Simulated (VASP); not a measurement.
MgS, 2 atoms in the cell. It takes space group F-43m (No. 216, cubic). The conventional cell has a = 5.652 Å, b = 5.652 Å, c = 5.652 Å, α = 90.00°, β = 90.00°, γ = 90.00°. Within 3.2 Å of Mg (site symmetry -43m) lie 4 S at 2.45 Å. S (site symmetry -43m) has 4 Mg at 2.45 Å within 3.2 Å. 

* Program: VASP 6.6.1
* Task: single point
* Functional: r2SCAN
* Potentials or basis: VASP PAW PBE potentials, release 64 (Mg, S)
* Cutoff: 660 eV
* k mesh: 7 × 7 × 7
* Occupations: fermi-dirac, width 0.05 eV
* Spin: no spin polarisation
* Dipole correction: no
* Further INCAR settings: ALGO = Normal; EDIFF = 1e-06; NBANDS = 11

Potentials or basis: VASP PAW PBE potentials, release 64 (Mg, S).

Run with:

```console
$ cat potpaw_PBE.64/Mg/POTCAR potpaw_PBE.64/S/POTCAR > POTCAR
$ cp INCAR.step1 INCAR
$ mpirun -np 1 vasp_std > vasp.out
$ cp INCAR.step2 INCAR
$ mpirun -np 1 vasp_std > vasp.out
```

Hardware: 1 thread of Intel Xeon 8481C, with other jobs on the host.

Estimate the wall time of this run.

Run time: 85 s on 1 thread of Intel Xeon 8481C, on a shared host, peak memory 0.21 GiB. Counts: k points 20.
